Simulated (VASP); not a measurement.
# MnAl2 (Fm-3m) in VASP: settings compared, part 2 of 2

VASP 6.6.1.

## Step 4: Relaxation of cell and atoms, PBE

This run uses another cell than the first one, of 16.72 Å³/atom.

INCAR

```
SYSTEM = MnAl2
PREC     = Accurate       ! precision mode
ENCUT    = 500            ! plane-wave cutoff, eV
EDIFF    = 1E-7           ! SCF threshold, eV
ISMEAR   = 0              ! smearing method
SIGMA    = 0.0215         ! smearing width, eV
LREAL    = .False.        ! projectors in reciprocal space
LASPH    = .True.         ! aspherical terms in the spheres
NELM     = 120            ! most SCF steps
ALGO     = Normal         ! electronic algorithm
ISIF     = 3              ! what is computed and relaxed
LWAVE    = .False.        ! write WAVECAR
LCHARG   = .False.        ! write CHGCAR
GGA      = PE             ! functional
IBRION   = 2              ! ionic algorithm
NSW      = 60             ! ionic steps
EDIFFG   = -0.01          ! ionic threshold
GGA_COMPAT= .False.      
NELMIN   = 4
```

KPOINTS

```
regular mesh
0
Gamma
  5 5 5
  0 0 0
```

POSCAR

```
MnAl2
1.0
    0.0000000000      2.9269140000      2.9269140000
    2.9269140000      0.0000000000      2.9269140000
    2.9269140000      2.9269140000      0.0000000000
Mn Al
1 2
Direct
    0.0000000000      0.0000000000      0.0000000000
    0.2500000000      0.2500000000      0.2500000000
    0.7500000000      0.7500000000      0.7500000000
```

Potentials or basis: VASP PAW PBE potentials, release 64 (Mn_pv, Al).

Run with:

```sh
$ cat potpaw_PBE.64/Mn_pv/POTCAR potpaw_PBE.64/Al/POTCAR > POTCAR
$ mpirun -np 1 vasp_std > vasp.out
```

OUTCAR:

```text
SYSTEM = MnAl2
   PREC = Accurate
   ENCUT = 500
   EDIFF = 1E-7
   ISMEAR = 0
   LREAL = .False.
   LASPH = .True.
   NELM = 120
   ISIF = 3
   GGA = PE
   IBRION = 2
   NSW = 60
   EDIFFG = -0.01
   NELMIN = 4

 ion  position               nearest neighbor table
   1  0.000  0.000  0.000-   3 2.53   3 2.53   3 2.53   2 2.53   3 2.53   2 2.53   2 2.53   2 2.53

   2  0.250  0.250  0.250-   1 2.53   1 2.53   1 2.53   1 2.53   3 2.93   3 2.93   3 2.93   3 2.93
                             3 2.93   3 2.93
   3  0.750  0.750  0.750-   1 2.53   1 2.53   1 2.53   1 2.53   2 2.93   2 2.93   2 2.93   2 2.93
                             2 2.93   2 2.93

  LATTYP: Found a face centered cubic cell.
 ALAT       =     5.8538280000

  Lattice vectors:

 A1 = (   0.0000000000,   2.9269140000,   2.9269140000)
 A2 = (   2.9269140000,   0.0000000000,   2.9269140000)
 A3 = (   2.9269140000,   2.9269140000,   0.0000000000)

Analysis of symmetry for initial positions (statically):
=====================================================================
 Subroutine PRICEL returns:
 Original cell was already a primitive cell.

 Routine SETGRP: Setting up the symmetry group for a
[... 148 lines left out ...]

 number of electron      18.9999994 magnetization

 Free energy of the ion-electron system (eV)
  ---------------------------------------------------
  ext. energy  EPLUGINS =         0.00000000
  ---------------------------------------------------
  free energy    TOTEN  =       -15.68456837 eV

  energy without entropy =      -15.68259145  energy(sigma->0) =      -15.68357991

------------------------ aborting loop because EDIFF is reached ----------------------------------------

  FORCE on cell =-STRESS in cart. coord.  units (eV):
  Direction    XX          YY          ZZ          XY          YZ          ZX
  --------------------------------------------------------------------------------------
  -------------------------------------------------------------------------------------
  Total       -1.3971803     -1.3971803     -1.3971803     -0.0000000     -0.0000000      0.0000000
  in kB      -44.6378391    -44.6378391    -44.6378391     -0.0000000     -0.0000000      0.0000000
  external PRESSURE =     -44.6378391 kB  Pullay stress =       0.0000000 kB
[... 61 lines left out ...]
--------------------------------------- Ionic step        3  -------------------------------------------

 number of electron      19.0000016 magnetization

 Free energy of the ion-electron system (eV)
  ---------------------------------------------------
  ext. energy  EPLUGINS =         0.00000000
  ---------------------------------------------------
  free energy    TOTEN  =       -15.71708214 eV

  energy without entropy =      -15.71525276  energy(sigma->0) =      -15.71616745

 E-fermi :   6.7305     XC(G=0): -10.6083

 val. band max:        6.7189478250   @ k =  -0.4000   0.2000   0.0000
 cond. band min:       6.8183682896   @ k =  -0.4000   0.4000   0.2000
 fundamental gap:      0.0994204646
 Fermi energy:         6.7304640300

 k-point     1 :       0.0000    0.0000    0.0000
  band No.  band energies     occupation
      1     -40.3160      2.00000
      2     -40.3160      2.00000
      3     -40.3160      2.00000
      4      -2.4523      2.00000
      5       4.8951      2.00000
      6       4.8951      2.00000
      7       4.8951      2.00000
      8       6.3715      2.00000
      9       6.3715      2.00000
     10      11.2107      0.00000
     11      11.2107      0.00000
     12      11.2107      0.00000
     13      11.3712      0.00000
[... 172 lines left out ...]
  FREE ENERGIE OF THE ION-ELECTRON SYSTEM (eV)
  ---------------------------------------------------
  free  energy   TOTEN  =       -15.7170821412 eV

  energy  without entropy=      -15.7152527608  energy(sigma->0) =      -15.71616745

 reached required accuracy - stopping structural energy minimisation
```

OSZICAR:

```text
N       E                     dE             d eps       ncg     rms          rms(c)
DAV:   1     0.897772046748E+02    0.89777E+02   -0.99187E+03   284   0.132E+03
DAV:   2    -0.136657435930E+02   -0.10344E+03   -0.10157E+03   260   0.301E+02
DAV:   3    -0.172378090693E+02   -0.35721E+01   -0.34825E+01   310   0.607E+01
[... 33 lines left out ...]
DAV:   7    -0.157170807192E+02    0.70407E-05   -0.10487E-04   290   0.140E-01    0.591E-03
DAV:   8    -0.157170817791E+02   -0.10599E-05   -0.16698E-06   270   0.148E-02    0.177E-03
DAV:   9    -0.157170820557E+02   -0.27654E-06   -0.74250E-08   155   0.335E-03    0.761E-04
DAV:  10    -0.157170821828E+02   -0.12710E-06   -0.23004E-08   130   0.145E-03    0.127E-04
DAV:  11    -0.157170821412E+02    0.41568E-07   -0.35123E-09   130   0.613E-04
   3 F= -.15717082E+02 E0= -.15716167E+02  d E =-.325138E-01
```

CONTCAR:

```text
MnAl2
   1.00000000000000
     0.0000000000000000    2.8825405856360584    2.8825405856360584
     2.8825405856360584   -0.0000000000000000    2.8825405856360584
     2.8825405856360584    2.8825405856360584    0.0000000000000000
  Mn              Al
     1     2
Direct
     0.0000000000000000    0.0000000000000000    0.0000000000000000
     0.2500000000000000    0.2500000000000000    0.2500000000000000
     0.7500000000000000    0.7500000000000000    0.7500000000000000

  0.00000000E+00  0.00000000E+00  0.00000000E+00
  0.00000000E+00  0.00000000E+00  0.00000000E+00
  0.00000000E+00  0.00000000E+00  0.00000000E+00
```

It took 43 s on 1 thread of Intel Xeon 8259CL, shared host; peak memory 0.17 GiB.

What came out:

```yaml
Free_energy: -15.7171 eV
Relaxed_volume: 15.97 Å³/atom
Relaxed_cell: a = 4.077 Å, b = 4.077 Å, c = 4.077 Å, α = 60.00°, β = 60.00°, γ = 60.00°
Space_group_after_relaxing_to_0.1_Å: Fm-3m (No. 225)
Energy_gained_by_relaxing: 10.8 meV/atom
Ionic_steps: 3
Pressure_after_relaxing: 0.0 GPa
Band_gap_on_the_k_mesh: zero (an odd number of electrons rules out a gap without spin polarisation)
```

The path:
```tsv
step	energy change (eV)	largest force (eV/Å)	pressure (GPa)	volume (Å³)
1	0.0000	0.0000	-4.46	50.15
2	-0.0244	0.0000	2.49	46.84
3	-0.0325	0.0000	0.00	47.90
```

Final structure:
```cif
data_structure
_symmetry_space_group_name_H-M 'P 1'
_symmetry_Int_Tables_number 1
_cell_length_a 4.0765
_cell_length_b 4.0765
_cell_length_c 4.0765
_cell_angle_alpha 60.000
_cell_angle_beta 60.000
_cell_angle_gamma 60.000
_cell_volume 47.90
loop_
_atom_site_label
_atom_site_type_symbol
_atom_site_fract_x
_atom_site_fract_y
_atom_site_fract_z
_atom_site_occupancy
Mn1 Mn 0.00000 0.00000 0.00000 1
Al1 Al 0.25000 0.25000 0.25000 1
Al2 Al 0.75000 0.75000 0.75000 1
```

Caveat: the k points lie up to 0.38 Å⁻¹ apart in the final cell, too coarse for converged energies and pressures of a metal; the run has no spin polarisation.

## Step 5: Relaxation of cell and atoms, PBE+U

This run uses another cell than the first one, of 16.72 Å³/atom.

INCAR

```
SYSTEM = MnAl2
PREC     = Accurate       ! precision mode
ENCUT    = 500            ! plane-wave cutoff, eV
EDIFF    = 1E-7           ! SCF threshold, eV
ISMEAR   = 0              ! smearing method
SIGMA    = 0.0215         ! smearing width, eV
LREAL    = .FALSE.        ! projectors in reciprocal space
LASPH    = .TRUE.         ! aspherical terms in the spheres
NELM     = 200            ! most SCF steps
ALGO     = Normal         ! electronic algorithm
ISIF     = 3              ! what is computed and relaxed
LWAVE    = .FALSE.        ! write WAVECAR
LCHARG   = .FALSE.        ! write CHGCAR
LMAXMIX  = 4              ! l up to which the mixer works
LDAU     = .TRUE.         ! DFT+U
LDAUTYPE = 2            
LDAUL    = 2 -1           ! shell
LDAUU    = 4 0            ! U, eV
LDAUJ    = 0 0          
LDAUPRINT= 1            
GGA      = PE             ! functional
IBRION   = 2              ! ionic algorithm
NSW      = 60             ! ionic steps
EDIFFG   = -0.01          ! ionic threshold
GGA_COMPAT= .FALSE.      
NELMIN   = 4
```

KPOINTS

```
regular mesh
0
G
  5 5 5
  0 0 0
```

POSCAR is that of step 4.

Run with:

```sh
$ cat potpaw_PBE.64/Mn_pv/POTCAR potpaw_PBE.64/Al/POTCAR > POTCAR
$ mpirun -np 1 vasp_std > vasp.out
```

Wall time 43 s (1 thread of Intel Xeon 8259CL, shared host); peak memory 0.17 GiB.

The run converged. Its results:

```yaml
Free_energy: -11.2175 eV
Relaxed_volume: 16.26 Å³/atom
Relaxed_cell: a = 4.101 Å, b = 4.101 Å, c = 4.101 Å, α = 60.00°, β = 60.00°, γ = 60.00°
Space_group_after_relaxing_to_0.1_Å: Fm-3m (No. 225)
Energy_gained_by_relaxing: 3.8 meV/atom
Ionic_steps: 3
Pressure_after_relaxing: 0.0 GPa
Band_gap_on_the_k_mesh: zero (an odd number of electrons rules out a gap without spin polarisation)
```

Step by step:
| step | energy change (eV) | largest force (eV/Å) | pressure (GPa) | volume (Å³) |
| --- | --- | --- | --- | --- |
| 1 | 0.0000 | 0.0000 | -2.60 | 50.15 |
| 2 | -0.0094 | 0.0000 | 1.22 | 48.20 |
| 3 | -0.0115 | 0.0000 | 0.00 | 48.77 |

Final structure:
```
CELL_PARAMETERS angstrom
0.00000 2.89985 2.89985
2.89985 0.00000 2.89985
2.89985 2.89985 0.00000
ATOMIC_POSITIONS crystal
Mn 0.00000 0.00000 0.00000
Al 0.25000 0.25000 0.25000
Al 0.75000 0.75000 0.75000
```

Levels at points of the mesh, in eV from the Fermi level:
```tsv
k point	band 6	band 7	band 8	band 9	band 10	band 11	band 12	band 13
(0.00, 0.00, 0.00)	-2.68	-2.68	0.12	0.12	4.15	4.15	4.15	4.21
```

Eigenvalues of the final occupation matrices:
```
    site  spin  trace               eigenvalues
site 1 d     1   2.65  0.25 0.25 0.72 0.72 0.72
site 1 d     2   2.65  0.25 0.25 0.72 0.72 0.72
```

Caveat: the k points lie up to 0.38 Å⁻¹ apart in the final cell, too coarse for converged energies and pressures of a metal; the run has no spin polarisation; U without spin polarisation on a metal has little footing; the U is typed as a test and isn't derived for this compound. Spin polarisation is off, so any magnetic state and its effect on volume and gap are missing.

## Step 6: Summary

```csv
task,level,U,cell,gap on the mesh (eV),pressure (GPa),relaxed volume (Å³/atom)
single point,PBE,-,"a = 4.078 Å, angles 60.0°, 3 atoms",none,-0.1,-
single point,PBE+U,Mn d U = 4.0 eV,"a = 4.070 Å, angles 60.0°, 3 atoms",none,2.4,-
relaxation of cell and atoms,PBE,-,"relaxed from a = 4.139 Å, angles 60.0°, 3 atoms",none,0.0,15.97
relaxation of cell and atoms,PBE+U,Mn d U = 4.0 eV,"relaxed from a = 4.139 Å, angles 60.0°, 3 atoms",none,0.0,16.26
```

Alike in all rows: potentials or basis VASP PAW PBE potentials, release 64 (Mn_pv, Al); no spin polarisation; k mesh 5 × 5 × 5; cutoff (eV) 500; smearing gaussian 0.0215 eV.

Caveats: all runs use coarse meshes; the run has no spin polarisation; U without spin polarisation on a metal has little footing (at least some runs); the U is typed as a test and isn't derived for this compound (at least some runs).

Absolute energies hang on the potentials; compare differences alone.

The gap in the log of VASP goes by the Fermi energy; the results here count the filled bands.